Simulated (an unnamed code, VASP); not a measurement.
KBr: VASP beside the unnamed code

POSCAR

```
KBr
1.0
    3.9758688753      0.0000000000      0.0000000000
    0.0000000000      3.9758688753      0.0000000000
    0.0000000000      0.0000000000      3.9758688753
K Br
1 1
Direct
    0.0000000000      0.0000000000      0.0000000000
    0.5000000000      0.5000000000      0.5000000000
```

File INCAR.step1:

```
ALGO = Normal
EDIFF = 1E-5
ENCUT = 520
GGA = PE
ISIF = 2
ISMEAR = 0
LASPH = True
LCHARG = False
LREAL = False
LWAVE = True
NBANDS = 15
NELM = 100
PREC = Accurate
SIGMA = 0.01
```

File INCAR.step2:

```
ALGO = Normal
EDIFF = 1E-6
ENCUT = 520
GGA = PE
HFSCREEN = 0.2079
ISIF = 2
ISMEAR = 0
ISTART = 1
LASPH = True
LCHARG = False
LHFCALC = True
LREAL = False
LWAVE = False
NBANDS = 15
NELM = 100
PREC = Accurate
PRECFOCK = Normal
SIGMA = 0.01
```

File KPOINTS:

```
k-points
0
Gamma
  4 4 4
```

Input for the unnamed code:

```yaml
crystal:
  lattice:
    - [3.9758688753, 0.0, 0.0]
    - [0.0, 3.9758688753, 0.0]
    - [0.0, 0.0, 3.9758688753]
  atoms:
    - { symbol: K, position: [0.0, 0.0, 0.0] }
    - { symbol: Br, position: [0.5, 0.5, 0.5] }
kpoints:
  mp_grid: { grid: [4, 4, 4] }
  band_path:
    path:
      - [0.0, 0.0, 0.0]
      - [0.0, 0.5, 0.0]
      - [0.5, 0.5, 0.0]
      - [0.5, 0.5, 0.5]
      - [0.0, 0.5, 0.5]
    npoints: 1
hamiltonian:
  xc: hse06
scf:
  occupations: { method: fixed }
  n_extra_bands: 4
output:
  forces: true
  stress: true
  eigenvalues: true
```

Alike in both runs: task single point; functional HSE06; k mesh 4 × 4 × 4; no spin polarisation.

|  | VASP | unnamed code |
| --- | --- | --- |
| version | VASP 6.6.1 | unnamed code |
| potentials or method | VASP PAW PBE potentials, release 64 (K_sv, Br) | plane waves, PAW |
| plane-wave cutoff (eV) | 520 | 420 |
| occupations | gaussian, width 0.01 eV | fixed |
| valence electrons in the cell | 16 | 16 |

```tsv
	VASP	unnamed code	unnamed code less VASP
gap on the k mesh at the Fermi level (eV)	5.19	5.19	+0.003
pressure (GPa)	0.5	0.5	-0.02
```

The unnamed code's warnings: stress exchange threshold loose, stress scf threshold loose.

Cost of the runs:

- unnamed code: 15 s of wall time on 2 threads of an Arm Neoverse V2, started by `dft run input.yaml --threads 2 --pin off --max-ram 2211MiB --backend cpu --events-out ev --progress --plain --runs-dir out`.

Each run was timed once on a shared host, so it is rough. A time includes anything else that the run computed. The unnamed code was a development build. These times show the scale of the cost.
